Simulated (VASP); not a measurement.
A run of VASP 6.6.1:

Contents of INCAR:

```
SYSTEM = SmPb2
PREC = Accurate ; ENCUT = 500
EDIFF = 1E-7 ; ISMEAR = 0
SIGMA = 0.1 ; LREAL = .FALSE.
LASPH = .TRUE. ; NELM = 200
ALGO = Normal ; ISIF = 3
LWAVE = .FALSE. ; LCHARG = .FALSE.
GGA = PE ; IBRION = 2
NSW = 90 ; EDIFFG = -0.04
GGA_COMPAT = .FALSE. ; NELMIN = 4
LMAXMIX = 6
```

The input KPOINTS:

```
regular mesh
0
G
  6 4 2
  0 0 0
```

The input POSCAR:

```
SmPb2
1.0
    3.4984022056      0.0000000000      0.0000000000
    0.1072587644      5.9561654823      0.0000000000
    0.1633238292      0.6361937449      8.9546408613
Sm Pb
2 4
Direct
    0.0000000000      0.5000000000      0.5000000000
    0.0000000000      0.0000000000      0.0000000000
    0.5404716776      0.4513809576      0.1715607761
    0.5182215691      0.0616513462      0.6709776239
    0.4817784309      0.9383486538      0.3290223761
    0.4595283224      0.5486190424      0.8284392239
```

Potentials or basis: VASP PAW PBE potentials, release 64 (Sm_3, Pb_d), 4f in core.

Run with:

```bash
$ cat potpaw_PBE.64/Sm_3/POTCAR potpaw_PBE.64/Pb_d/POTCAR > POTCAR
$ mpirun -np 1 vasp_std > vasp.out
```

Hardware: 1 thread of AMD EPYC 9R45 96-Core Processor (Zen 5), on a shared host.

Q: Estimate the wall time of this run.

A: Run time: 5.1 min on 1 thread of AMD EPYC 9R45 96-Core Processor (Zen 5), on a shared host, peak memory 0.38 GiB. Counts: scf iterations 23, k points 28, ion steps 2.
